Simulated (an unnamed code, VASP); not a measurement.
## Two plane-wave programs on Ru

```xyz
2
Lattice="2.7058 0.0000 0.0000 -1.3529 2.3433 0.0000 0.0000 0.0000 4.2819" Properties=species:S:1:pos:R:3 pbc="T T T"
Ru    0.0000    1.5622    1.0705
Ru    1.3529    0.7811    3.2114
```

Alike in both runs: task relaxation of cell and atoms; functional PBE; k mesh 18 × 18 × 12; occupations gaussian, width 0.2 eV; no spin polarisation.

```csv
,VASP,unnamed code
version,VASP 6.6.1,unnamed code
potentials or method,"VASP PAW PBE potentials, release 64 (Ru_pv)","scalar-relativistic, plane waves, PAW"
plane-wave cutoff (eV),500,420
valence electrons in the cell,28,32
```

|  | VASP | unnamed code | unnamed code less VASP |
| --- | --- | --- | --- |
| gap on the k mesh at the Fermi level, each at its own relaxed structure (eV) | none | none | - |
| relaxed volume (Å³/atom) | 13.77 | 13.77 | +0.003 |
| relaxed length of the cell vector where the two differ most in proportion (Å) | 2.721 | 2.721 | +0.0003 |

A gap of «none» marks a metal or a gap that the smearing closes. VASP's potentials hold 28 valence electrons a cell and the unnamed code's 32, so a difference there can come from the potentials and not from the codes.

Cost of the runs:

|  | VASP | unnamed code |
| --- | --- | --- |
| wall time | not given | 5.5 s |
| run on | 1 core | 8 threads |
| processor | Intel Xeon 8259CL | Arm Neoverse V2 |
| launch command | `mpirun -np 1 vasp_std > vasp.out` | `dft run input.yaml --threads 8 --pin off --max-ram 20480MiB --backend cpu --events-out ev --progress --plain --runs-dir out` |

Each time is that of a single run on a shared host, so it is rough. The unnamed code's time covers its whole relaxation, of 5 steps. The unnamed code was a development build.
